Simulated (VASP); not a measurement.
# SiS5 (F-43m) in VASP: notebook

Runs on SiS5. Level: PBE. Tasks: single point, relaxation of cell and atoms.

Everything below comes from runs of VASP 6.6.1. Logs are shortened: lines on timing, memory, paths and dates and some standing lists are left out, and cuts for length are marked.

## (1) The cell of the first run

Symmetry: F-43m, No. 216, cubic system. Conventional cell: a = 8.485 Å, b = 8.485 Å, c = 8.485 Å, α = 90.00°, β = 90.00°, γ = 90.00°. Within 2.2 Å of Si (site symmetry -43m) lie 4 S at 1.69 Å. S (site symmetry 3m) has 1 Si at 1.69 Å within 2.2 Å. S (site symmetry -43m) has 12 S at 3.55 Å and 6 Si at 4.24 Å within 4.7 Å.

The cell was generated, and may not be a known phase.

## (2) Single point, PBE

INCAR reads:

```
  PREC = Accurate
  ENCUT = 520
  EDIFF = 1E-7
  ISMEAR = 0
  SIGMA = 0.1
  LREAL = False
  LASPH = True
  NELM = 80
  ALGO = Normal
  ISIF = 2
  LWAVE = False
  LCHARG = True
  GGA = PE
  LELF = True
  LVHAR = True
  NBANDS = 26
```

KPOINTS reads:

```
regular mesh
0
Gamma
  4 4 4
```

POSCAR reads:

```
SiS5
1.0
    0.0000000000      4.2422607300      4.2422607300
    4.2422607300      0.0000000000      4.2422607300
    4.2422607300      4.2422607300      0.0000000000
Si S
1 5
Direct
    0.2500000000      0.2500000000      0.2500000000
    0.3649620000      0.3649620000      0.3649620000
    0.3649620000      0.3649620000      0.9051139900
    0.3649620000      0.9051139900      0.3649620000
    0.9051139900      0.3649620000      0.3649620000
    0.7500000000      0.7500000000      0.7500000000
```

Potentials or basis: VASP PAW PBE potentials, release 64 (Si, S).

The run is started by

```sh
cat potpaw_PBE.64/Si/POTCAR potpaw_PBE.64/S/POTCAR > POTCAR
mpirun -np 1 vasp_std > vasp.out
```

OUTCAR:

```text
PREC = Accurate
   ENCUT = 520
   EDIFF = 1E-7
   ISMEAR = 0
   LREAL = False
   LASPH = True
   NELM = 80
   ISIF = 2
   GGA = PE

 ion  position               nearest neighbor table
   1  0.250  0.250  0.250-   2 1.69   3 1.69   4 1.69   5 1.69
   2  0.365  0.365  0.365-   1 1.69   3 2.76   4 2.76   5 2.76
   3  0.365  0.365  0.905-   1 1.69   2 2.76   4 2.76   5 2.76
   4  0.365  0.905  0.365-   1 1.69   2 2.76   3 2.76   5 2.76
   5  0.905  0.365  0.365-   1 1.69   2 2.76   3 2.76   4 2.76
   6  0.750  0.750  0.750-

  LATTYP: Found a face centered cubic cell.
 ALAT       =     8.4845214600

  Lattice vectors:

 A1 = (   0.0000000000,   4.2422607300,   4.2422607300)
 A2 = (   4.2422607300,   0.0000000000,   4.2422607300)
 A3 = (   4.2422607300,   4.2422607300,   0.0000000000)

Analysis of symmetry for initial positions (statically):
=====================================================================
 Subroutine PRICEL returns:
 Original cell was already a primitive cell.

 Routine SETGRP: Setting up the symmetry group for a
 face centered cubic supercell.

 Subroutine GETGRP returns: Found 24 space group operations
 (whereof 24 operations were pure point group operations)
 out of a pool of 48 trial point group operations.

The static configuration has the point symmetry T_d .

Analysis of symmetry for dynamics (positions and initial velocities):
=====================================================================
 Subroutine PRICEL returns:
 Original cell was already a primitive cell.

 Routine SETGRP: Setting up the symmetry group for a
 face centered cubic supercell.

 Subroutine GETGRP returns: Found 24 space group operations
 (whereof 24 operations were pure point group operations)
 out of a pool of 48 trial point group operations.

The dynamic configuration has the point symmetry T_d .

 Subroutine INISYM returns: Found 24 space group operations
 (whereof 24 operations are pure point group operations),
 and found     1 'primitive' translations

----------------------------------------------------------------------------------------

                                     Primitive cell

  volume of cell :     152.6940

  direct lattice vectors                    reciprocal lattice vectors
     0.000000000  4.242260730  4.242260730    -0.117861686  0.117861686  0.117861686
     4.242260730  0.000000000  4.242260730     0.117861686 -0.117861686  0.117861686
     4.242260730  4.242260730  0.000000000     0.117861686  0.117861686 -0.117861686

  length of vectors
     5.999462659  5.999462659  5.999462659     0.204142428  0.204142428  0.204142428

  position of ions in fractional coordinates (direct lattice)
     0.250000000  0.250000000  0.250000000
     0.364962000  0.364962000  0.364962000
     0.364962000  0.364962000  0.905113990
     0.364962000  0.905113990  0.364962000
     0.905113990  0.364962000  0.364962000
     0.750000000  0.750000000  0.750000000

  ion indices of the primitive-cell ions
   primitive index   ion index
                 1           1
                 2           2
                 3           3
                 4           4
                 5           5
                 6           6

----------------------------------------------------------------------------------------

 KPOINTS: regular mesh

Automatic generation of k-mesh.
 Grid dimensions read from file:
 generate k-points for:    4    4    4

 Generating k-lattice:

  Cartesian coordinates                     Fractional coordinates (reciprocal lattice)
    -0.029465421  0.029465421  0.029465421     0.250000000  0.000000000  0.000000000
     0.029465421 -0.029465421  0.029465421     0.000000000  0.250000000  0.000000000
     0.029465421  0.029465421 -0.029465421     0.000000000  0.000000000  0.250000000

  Length of vectors
     0.051035607  0.051035607  0.051035607

  Shift w.r.t. Gamma in fractional coordinates (k-lattice)
     0.000000000  0.000000000  0.000000000

 Subroutine IBZKPT returns following result:
 ===========================================

 Found      8 irreducible k-points:

 Following reciprocal coordinates:
            Coordinates               Weight
  0.000000  0.000000  0.000000      1.000000
  0.250000  0.000000  0.000000      8.000000
  0.500000  0.000000  0.000000      4.000000
  0.250000  0.250000  0.000000      6.000000
  0.500000  0.250000  0.000000     24.000000
 -0.250000  0.250000  0.000000     12.000000
  0.500000  0.500000  0.000000      3.000000
 -0.250000  0.500000  0.250000      6.000000
   k-points           NKPTS =      8   k-points in BZ     NKDIM =      8   number of bands    NBANDS=     26
   number of dos      NEDOS =    301   number of ions     NIONS =      6
   total plane-waves  NPLWV = 110592
   dimension x,y,z NGX =    48 NGY =   48 NGZ =   48
   dimension x,y,z NGXF=    96 NGYF=   96 NGZF=   96
   ions per type =               1   5
   NGX,Y,Z   is equivalent  to a cutoff of  13.30, 13.30, 13.30 a.u.
   NGXF,Y,Z  is equivalent  to a cutoff of  26.60, 26.60, 26.60 a.u.
 SYSTEM =  unknown system
   PREC   = accura    normal or accurate (medium, high low for compatibility)
   ISTART =      0    job   : 0-new  1-cont  2-samecut
   ICHARG =      2    charge: 1-file 2-atom 10-const
   ISPIN  =      1    spin polarized calculation?
   LNONCOLLINEAR =      F non collinear calculations
   LSORBIT =      F    spin-orbit coupling
   LASPH  =      T    aspherical Exc in radial PAW
   ENCUT  =  520.0 eV  38.22 Ry    6.18 a.u.  11.16 11.16 11.16*2*pi/ulx,y,z
   NELM   =     80;   NELMIN=  2; NELMDL= -5     # of ELM steps
   EDIFF  = 0.1E-06   stopping-criterion for ELM
   LREAL  =      F    real-space projection
   EDIFFG = 0.1E-05   stopping-criterion for IOM
   NSW    =      0    number of steps for IOM
   IBRION =     -1    ionic relax: 0-MD 1-quasi-New 2-CG
   NFREE  =      0    steps in history (QN), initial steepest desc. (CG)
   ISIF   =      2    stress and relaxation
   ISYM   =      2    0-nonsym 1-usesym 2-fastsym
   POTIM  = 0.5000    time-step for ionic-motion
   TEBEG  =    0.0;   TEEND  =   0.0 temperature during run
   PSTRESS=    0.0 pullay stress
   NELECT =      34.0000    total number of electrons
   NUPDOWN=      -1.0000    fix difference up-down
   EMIN   =  10.00;   EMAX   =-10.00  energy-range for DOS
   EFERMI =   0.00;   METHOD = LEGACY
   ISMEAR =     0;   SIGMA  =   0.10  broadening in eV -4-tet -1-fermi 0-gaus
   EFERMI_NEDOS =   21; number of points for ismear=-14 and -15
   IALGO  =     38    algorithm
   IMIX   =      4    mixing-type and parameters
     AMIX     =   0.40;   BMIX     =  1.00
     AMIX_MAG =   1.60;   BMIX_MAG =  1.00
  volume/ion in A,a.u.               =      25.45       171.74
  Fermi-wavevector in a.u.,A,eV,Ry     =   0.992264  1.875107 13.396123  0.984587
  Thomas-Fermi vector in A             =   2.124063
   LORBIT       =      0    0 simple, 1 ext, 2 COOP (PROOUT), +10 PAW based schemes
   GGA     = PE    functional components
   LHFCALC =     F    Hartree Fock is set to
   AEXX    =    0.0000 exact exchange contribution
   IVDW    =     0    specifies the selected vdW correction
   LEPSILON=     F    determine dielectric tensor
   LRPA    =     F    only Hartree local field effects (RPA)
 non-spin polarized calculation
 Gauss-broadening in eV      SIGMA  =   0.10
  energy-cutoff  :      520.00
  volume of cell :      152.69
 maximum number of plane-waves:      4140
 NGX is ok and might be reduce to    48

 number of electron      34.0000000 magnetization

 Free energy of the ion-electron system (eV)
  ---------------------------------------------------
  ext. energy  EPLUGINS =         0.00000000
  ---------------------------------------------------
  free energy    TOTEN  =        -9.77137354 eV

  energy without entropy =       -9.72960014  energy(sigma->0) =       -9.75048684

 E-fermi :   1.5754     XC(G=0):  -8.0784

 val. band max:        1.5485898239   @ k =   0.2500   0.2500   0.0000
 cond. band min:       1.5769246109   @ k =   0.0000   0.0000   0.0000
 fundamental gap:      0.0283347870
 Fermi energy:         1.5753569710

 k-point     1 :       0.0000    0.0000    0.0000
  band No.  band energies     occupation
      1     -14.8340      2.00000
      2     -10.9790      2.00000
      3     -10.9790      2.00000
      4     -10.9790      2.00000
      5      -9.1024      2.00000
      6      -5.3685      2.00000
[... 18 lines left out ...]
     25       9.5591      0.00000
     26       9.5597      0.00000

 k-point     2 :       0.2500    0.0000    0.0000
  band No.  band energies     occupation
      1     -14.7851      2.00000
      2     -11.1823      2.00000
      3     -10.9898      2.00000
      4     -10.9898      2.00000
      5      -9.0683      2.00000
      6      -5.0298      2.00000
[... 18 lines left out ...]
     25       9.3649      0.00000
     26       9.7004      0.00000

 k-point     3 :       0.5000    0.0000    0.0000
  band No.  band energies     occupation
      1     -14.7332      2.00000
      2     -11.3711      2.00000
      3     -11.0006      2.00000
      4     -11.0006      2.00000
      5      -9.0455      2.00000
      6      -4.6897      2.00000
[... 18 lines left out ...]
     25       9.2538      0.00000
     26       9.8261      0.00000

 k-point     4 :       0.2500    0.2500    0.0000
  band No.  band energies     occupation
      1     -14.7689      2.00000
      2     -11.2183      2.00000
      3     -11.0037      2.00000
      4     -11.0037      2.00000
      5      -9.0830      2.00000
      6      -4.8420      2.00000
[... 18 lines left out ...]
     25       9.1720      0.00000
     26       9.5297      0.00000

 k-point     5 :       0.5000    0.2500    0.0000
  band No.  band energies     occupation
      1     -14.7168      2.00000
      2     -11.3845      2.00000
      3     -11.0310      2.00000
      4     -11.0144      2.00000
      5      -9.0777      2.00000
      6      -4.3341      2.00000
[... 18 lines left out ...]
     25       9.4702      0.00000
     26       9.9621      0.00000

 k-point     6 :      -0.2500    0.2500    0.0000
  band No.  band energies     occupation
      1     -14.7340      2.00000
      2     -11.3378      2.00000
      3     -11.0303      2.00000
      4     -11.0006      2.00000
      5      -9.0633      2.00000
      6      -4.5686      2.00000
[... 18 lines left out ...]
     25       9.4957      0.00000
     26      10.1582      0.00000

 k-point     7 :       0.5000    0.5000    0.0000
  band No.  band energies     occupation
      1     -14.6999      2.00000
      2     -11.4244      2.00000
      3     -11.0280      2.00000
      4     -11.0280      2.00000
      5      -9.1150      2.00000
      6      -3.8540      2.00000
[... 18 lines left out ...]
     25       9.4943      0.00000
     26       9.4943      0.00000

 k-point     8 :      -0.2500    0.5000    0.2500
  band No.  band energies     occupation
      1     -14.6993      2.00000
      2     -11.4221      2.00000
      3     -11.0408      2.00000
      4     -11.0310      2.00000
      5      -9.0877      2.00000
      6      -3.7732      2.00000
[... 18 lines left out ...]
     25       9.4052      0.00000
     26      10.2589      0.00000

------------------------ aborting loop because EDIFF is reached ----------------------------------------

  FORCE on cell =-STRESS in cart. coord.  units (eV):
  Direction    XX          YY          ZZ          XY          YZ          ZX
  --------------------------------------------------------------------------------------
  -------------------------------------------------------------------------------------
  Total       39.7021014     39.7021014     39.7021014      0.0000000     -0.0000000      0.0000000
  in kB      416.5834481    416.5834481    416.5834481      0.0000000     -0.0000000      0.0000000
  external PRESSURE =     416.5834481 kB  Pullay stress =       0.0000000 kB

 VOLUME and BASIS-vectors are now :
 -----------------------------------------------------------------------------
  energy-cutoff  :      520.00
  volume of cell :      152.69
      direct lattice vectors                 reciprocal lattice vectors
     0.000000000  4.242260730  4.242260730    -0.117861686  0.117861686  0.117861686
     4.242260730  0.000000000  4.242260730     0.117861686 -0.117861686  0.117861686
     4.242260730  4.242260730  0.000000000     0.117861686  0.117861686 -0.117861686

 POSITION                                       TOTAL-FORCE (eV/Angst)
 -----------------------------------------------------------------------------------
      2.12113      2.12113      2.12113        -0.000000     -0.000000     -0.000000
      3.09653      3.09653      3.09653        10.445066     10.445066     10.445066
      5.38799      5.38799      3.09653       -10.445066    -10.445066     10.445066
      5.38799      3.09653      5.38799       -10.445066     10.445066    -10.445066
      3.09653      5.38799      5.38799        10.445066    -10.445066    -10.445066
      6.36339      6.36339      6.36339        -0.000000     -0.000000     -0.000000
 -----------------------------------------------------------------------------------
    total drift:                                0.000051      0.000051      0.000051

  FREE ENERGIE OF THE ION-ELECTRON SYSTEM (eV)
  ---------------------------------------------------
  free  energy   TOTEN  =        -9.7713735450 eV

  energy  without entropy=       -9.7296001447  energy(sigma->0) =       -9.75048684
```

Run time: 66 s. Hardware: 1 thread of Intel Xeon 8481C, shared host; peak memory 0.31 GiB.

Results:

```yaml
Free_energy: -9.7714 eV
Pressure: 41.7 GPa
Largest_force: 18.091 eV/Å
Band_gap_on_the_k_mesh: zero (bands 17 and 18 overlap by 0.13 eV)
```

Forces in eV/Å, atoms in the order of the input:
```
Si    0.000   0.000   0.000
S    10.445  10.445  10.445
S   -10.445 -10.445  10.445
S   -10.445  10.445 -10.445
S    10.445 -10.445 -10.445
S     0.000   0.000   0.000
```

Levels at points of the mesh, in eV from the Fermi level:
| k point | band 13 | band 14 | band 15 | band 16 | band 17 | band 18 | band 19 | band 20 | band 21 | band 22 |
| --- | --- | --- | --- | --- | --- | --- | --- | --- | --- | --- |
| (0.00, 0.00, 0.00) | -1.03 | -1.03 | 0.00 | 0.00 | 0.00 | 0.75 | 0.75 | 0.75 | 4.76 | 6.37 |
| (0.50, 0.00, 0.00) | -1.26 | -1.26 | -0.38 | -0.23 | -0.23 | 0.22 | 0.22 | 0.77 | 5.66 | 6.88 |
| (0.50, 0.50, 0.00) | -2.15 | -2.15 | -0.45 | -0.04 | 0.04 | 0.04 | 0.40 | 0.40 | 6.63 | 7.25 |

Caveat: the cell stands under pressure; forces of over 1 eV/Å act on the atoms, so gaps and moduli don't describe the material at rest.

## (3) Single point, PBE

This run uses another cell than the first one, of 28.15 Å³/atom.

INCAR reads:

```
SYSTEM = SiS5
PREC = Accurate ; ENCUT = 520
EDIFF = 1E-7 ; ISMEAR = 0
SIGMA = 0.1 ; LREAL = .FALSE.
LASPH = .TRUE. ; NELM = 100
ALGO = Normal ; ISIF = 2
LWAVE = .FALSE. ; LCHARG = .TRUE.
GGA = PE ; LELF = .TRUE.
LVHAR = .TRUE. ; NBANDS = 26
```

KPOINTS reads:

```
regular mesh
0
G
  4 4 4
  0 0 0
```

POSCAR reads:

```
SiS5
1.0
    0.0000000000      4.3871754749      4.3871754749
    4.3871754749      0.0000000000      4.3871754749
    4.3871754749      4.3871754749      0.0000000000
Si S
1 5
Direct
    0.2500000000      0.2500000000      0.2500000000
    0.3892918711      0.3892918711      0.3892918711
    0.3892918711      0.3892918711      0.8321243867
    0.3892918711      0.8321243867      0.3892918711
    0.8321243867      0.3892918711      0.3892918711
    0.7500000000      0.7500000000      0.7500000000
```

Potentials or basis: VASP PAW PBE potentials, release 64 (Si, S).

The run is started by

```sh
cat potpaw_PBE.64/Si/POTCAR potpaw_PBE.64/S/POTCAR > POTCAR
mpirun -np 1 vasp_std > vasp.out
```

Run time: 54 s. Hardware: 1 thread of Intel Xeon 8481C, shared host; peak memory 0.31 GiB.

It converged, with:

```
Free energy            : -20.7091 eV
Pressure               : -0.2 GPa
Largest force          : 0.054 eV/Å
Band gap on the k mesh : zero (bands 17 and 18 overlap by 0.54 eV)
```

Forces in eV/Å, atoms in the order of the input:
```
Si   0.000  0.000  0.000
S   -0.031 -0.031 -0.031
S    0.031  0.031 -0.031
S    0.031 -0.031  0.031
S   -0.031  0.031  0.031
S    0.000  0.000  0.000
```

Levels at points of the mesh, in eV from the Fermi level:
```
           k point  band 14  band 15  band 16  band 17  band 18  band 19  band 20  band 21
(0.00, 0.00, 0.00)    -0.86     0.42     0.42     0.42     0.69     0.69     0.69     2.49
(0.50, 0.00, 0.00)    -1.79    -0.54     0.02     0.02     0.36     0.36     0.70     3.73
(0.50, 0.50, 0.00)    -1.51    -0.84    -0.37    -0.07    -0.07     0.43     0.43     5.00
```

(Part 1 of 2 ends here.)

The gap in the log of VASP goes by the Fermi energy; the results here count the filled bands.